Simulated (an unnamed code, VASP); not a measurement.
**Two plane-wave programs on C**

```
CELL_PARAMETERS angstrom
2.46474 0.01232 0.00000
-1.22170 2.12836 0.00000
0.00000 0.00000 3.56743
ATOMIC_POSITIONS crystal
C 0.33333 0.66667 0.00000
C 0.66667 0.33333 0.00000
```

Change from the starting cell: strain +0.0100 x Voigt [0, 0, 0, 0, 0, 1], atoms carried along.

Alike in both runs: task single point; functional PBE; dispersion D3(BJ); k mesh 30 × 30 × 18; occupations gaussian, width 0.15 eV; no spin polarisation.

|  | VASP | unnamed code |
| --- | --- | --- |
| version | VASP 6.6.1 | unnamed code |
| potentials or method | VASP PAW PBE potentials, release 64 (C) | scalar-relativistic, plane waves, PAW |
| plane-wave cutoff (eV) | 520 | 420 |
| valence electrons in the cell | 8 | 8 |

The unnamed code gave:

```
gap on the k mesh at the Fermi level (eV)                     : none
pressure (GPa)                                                : 0.0
traceless stress, the component that is largest in VASP (GPa) : -4.31
rms of the force components (eV/Å)                            : 0.065
```

Task: Which values does VASP return?

Result: gap on the k mesh at the Fermi level (eV): none; pressure (GPa): 0.5; traceless stress, the component that is largest in VASP (GPa): -4.32; rms of the force components (eV/Å): 0.066.

Atom by atom the forces differ by 0.001 eV/Å (rms over components). A gap of «none» marks a metal or a gap that the smearing closes.

Run times:

- unnamed code: 58 s of wall time on 1 thread of an Arm Neoverse V1, started by `dft run input.yaml --threads 1 --pin off --max-ram 2560MiB --backend cpu --events-out ev --progress --plain --runs-dir out`.

Each time is that of a single run on a host shared with other jobs, which can slow it. A run may also have computed things that aren't shown. The unnamed code was a development build.
